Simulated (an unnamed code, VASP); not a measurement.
Two plane-wave programs on CuNiAu

File INCAR:

```
SYSTEM = CuNiAu
  PREC = Accurate
  ENCUT = 600
  EDIFF = 1E-7
  ISMEAR = 0
  SIGMA = 0.1
  LREAL = .False.
  LASPH = .True.
  NELM = 120
  ALGO = Normal
  ISIF = 3
  LWAVE = .False.
  LCHARG = .False.
  GGA = PE
  IBRION = 2
  NSW = 80
  EDIFFG = -0.01
  GGA_COMPAT = .False.
  NELMIN = 4
```

Contents of KPOINTS:

```
Automatic mesh
0
Gamma
  18 18 8
  0 0 0
```

POSCAR

```
CuNiAu
1.0
    2.7458229106      0.0000000000      0.0000000000
   -1.3729114553      2.3779523948      0.0000000000
    0.0000000000      0.0000000000      6.3409791168
Cu Ni Au
1 1 1
Direct
    0.0000000000      0.0000000000      0.3509230000
    0.6666666667      0.3333333333      0.6512210000
    0.3333333333      0.6666666667      0.9978560000
```

Input for the unnamed code:

```yaml
crystal:
  lattice:
    - [2.7458229106, 0.0, 0.0]
    - [-1.3729114553, 2.3779523948, 0.0]
    - [0.0, 0.0, 6.3409791168]
  atoms:
    - { symbol: Cu, position: [0.0, 0.0, 0.350923] }
    - { symbol: Ni, position: [0.6666666667, 0.3333333333, 0.651221] }
    - { symbol: Au, position: [0.3333333333, 0.6666666667, 0.997856] }
basis:
  ecutwfc: 420
kpoints:
  mp_grid: { grid: [18, 18, 8] }
hamiltonian:
  xc: pbe
scf:
  occupations: { method: gaussian, width: 0.1 }
  lower_state_search: "off"
output:
  forces: true
  stress: true
  eigenvalues: true
relax:
  adjacent_minimum: "off"
  f_tol: 0.01
  max_steps: 60
  cell: { stress_tol: 0.05 }
```

Alike in both runs: task relaxation of cell and atoms; functional PBE; k mesh 18 × 18 × 8; occupations gaussian, width 0.1 eV; no spin polarisation.

|  | VASP | unnamed code |
| --- | --- | --- |
| version | VASP 6.6.1 | unnamed code |
| potentials or method | VASP PAW PBE potentials, release 64 (Cu, Ni, Au) | scalar-relativistic, plane waves, PAW |
| plane-wave cutoff (eV) | 600 | 420 |
| valence electrons in the cell | 32 | 56 |

VASP gave:

| Item | Value |
| --- | --- |
| gap on the k mesh at the Fermi level, each at its own relaxed structure (eV) | none |
| relaxed volume (Å³/atom) | 13.90 |
| relaxed length of the cell vector where the two differ most in proportion (Å) | 2.751 |

Q: What did the unnamed code give for the same quantities?

A: gap on the k mesh at the Fermi level, each at its own relaxed structure (eV): none; relaxed volume (Å³/atom): 13.90; relaxed length of the cell vector where the two differ most in proportion (Å): 2.749.

A gap of «none» marks a metal or a gap that the smearing closes. VASP's potentials hold 32 valence electrons a cell and the unnamed code's 56, so a difference there can come from the potentials and not from the codes.

Neither program's run includes spin-orbit coupling.

Time and hardware:

- unnamed code: 144 s of wall time on 1 thread of an Arm Neoverse V2, started by `dft run input.yaml --threads 1 --pin off --max-ram 2560MiB --backend cpu --events-out ev --progress --plain --runs-dir out`.

Each run was timed once on a host shared with other jobs, which can slow it. The unnamed code's time covers its whole relaxation, of 5 steps. The unnamed code was a development build. These times show the scale of the cost.
